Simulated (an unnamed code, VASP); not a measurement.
**Two plane-wave programs on TaN**

```
Ta N
1.0
     0.00000    2.17384    2.17384
     2.17384    0.00000    2.17384
     2.17384    2.17384    0.00000
Ta N
1 1
Direct
  0.50000 0.50869 0.50000
  0.00000 0.88776 0.00000
```

Change from the starting cell: mode 4 frozen in at -0.244 Å and mode 6 at -0.244 Å (largest displacements).

Alike in both runs: task single point; functional LDA; k mesh 18 × 18 × 18; occupations gaussian, width 0.15 eV; no spin polarisation.

|  | VASP | unnamed code |
| --- | --- | --- |
| version | VASP 6.6.1 | unnamed code |
| potentials or method | VASP PAW LDA potentials, release 64 (Ta_pv, N), cutoff 520 eV | scalar-relativistic, plane waves, PAW |
| valence electrons in the cell | 16 | 18 |

The unnamed code gave:

```
gap on the k mesh at the Fermi level (eV)                     : none
pressure (GPa)                                                : 25.0
traceless stress, the component that is largest in VASP (GPa) : -24.76
rms of the force components (eV/Å)                            : 2.583
```

Estimate VASP's values.

gap on the k mesh at the Fermi level (eV): none; pressure (GPa): 27.6; traceless stress, the component that is largest in VASP (GPa): -25.26; rms of the force components (eV/Å): 2.636.

LDA's correlation is that of Perdew and Zunger in VASP and of Perdew and Wang (1992) in the unnamed code. Atom by atom the forces differ by 0.053 eV/Å (rms over components). A gap of «none» marks a metal or a gap that the smearing closes. VASP's potentials hold 16 valence electrons a cell and the unnamed code's 18, so a difference there can come from the potentials and not from the codes.

Spin-orbit coupling is off throughout.

How long it took:

|  | VASP | unnamed code |
| --- | --- | --- |
| wall time | not given | 19 s |
| run on | 1 core | 1 thread |
| processor | AMD EPYC 9R45 (Zen 5) | AMD EPYC 7R43 (Zen 3) |
| launch command | `mpirun -np 1 vasp_std > vasp.out` | `dft run input.yaml --threads 1 --pin off --max-ram 2048MiB --backend cpu --events-out ev --progress --plain --runs-dir out` |

Each run was timed once on a host shared with other jobs, which can slow it. A time includes anything else that the run computed. The unnamed code was a development build.
